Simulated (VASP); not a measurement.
A run of VASP 6.6.1:

The input INCAR:

```
PREC = Accurate ; ENCUT = 1010
EDIFF = 1E-6 ; ISMEAR = 0
SIGMA = 0.1 ; LREAL = False
LASPH = True ; NELM = 120
ALGO = Normal ; ISIF = 2
LWAVE = False ; LCHARG = False
LDIPOL = True ; IDIPOL = 3
DIPOL = 0.5 0.5 0.264 ; GGA = PE
NBANDS = 20 ; GGA_COMPAT = False
NELMDL = -8
```

KPOINTS

```
regular mesh
0
Gamma
  12 12 1
```

POSCAR

```
Ca2F
1.0
    4.0050807996      0.0000000000      0.0000000000
   -2.0025403998      3.4685017166      0.0000000000
    0.0000000000      0.0000000000     32.2159844461
Ca F
2 1
Direct
    0.0000000000      0.0000000000      0.3292746729
    0.0000000000      0.0000000000      0.1984136871
    0.0000000000      0.0000000000      0.2638441800
```

Potentials or basis: VASP PAW PBE potentials, release 64 (Ca_sv, F_h).

Command:

```console
$ cat potpaw_PBE.64/Ca_sv/POTCAR potpaw_PBE.64/F_h/POTCAR > POTCAR
$ mpirun -np 1 vasp_std > vasp.out
```

Hardware: 1 thread of Intel(R) Xeon(R) Platinum 8259CL CPU @ 2.50GHz (Skylake/Cascade Lake), on a shared host.

Problem. How long does it take, and how much memory?

Solution. Wall time 18 min on 1 thread of Intel(R) Xeon(R) Platinum 8259CL CPU @ 2.50GHz (Skylake/Cascade Lake), on a shared host, peak memory 1.3 GiB. Counts: scf iterations 26, k points 19.
